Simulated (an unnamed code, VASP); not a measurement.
**BeTe: VASP beside the unnamed code**

```
Be Te
1.0
     0.00000    2.82862    2.82862
     2.82862    0.00000    2.82862
     2.82862    2.82862    0.00000
Be Te
1 1
Direct
  0.00000 0.00000 0.00000
  0.25000 0.25000 0.25000
```

Alike in both runs: task single point; functional HF; k mesh 6 × 6 × 6; no spin polarisation.

```csv
,VASP,unnamed code
version,VASP 6.6.1,unnamed code
potentials or method,"VASP PAW PBE potentials, release 64 (Be, Te)","plane waves, PAW"
plane-wave cutoff (eV),520,420
occupations,"gaussian, width 0.01 eV",fixed
valence electrons in the cell,8,18
```

```tsv
	VASP	unnamed code	unnamed code less VASP
gap on the k mesh at the Fermi level (eV)	8.06	7.98	-0.078
pressure (GPa)	1.0	3.9	+2.88
```

VASP's potentials were made for PBE, not for HF. VASP's potentials hold 8 valence electrons a cell and the unnamed code's 18, so a difference there can come from the potentials and not from the codes. The unnamed code's warnings: stress exchange threshold loose, stress scf threshold loose.

Neither program's run includes spin-orbit coupling.

Time and hardware:

- unnamed code: 42 s of wall time on 2 threads (processor not recorded), started by `dft run input.yaml --threads 2 --pin off --max-ram 2211MiB --backend cpu --events-out ev --progress --plain --runs-dir out`.

Each run was timed once on a shared host, so it is rough. A run may also have computed things that aren't shown. The unnamed code was a development build. These times show the scale of the cost.
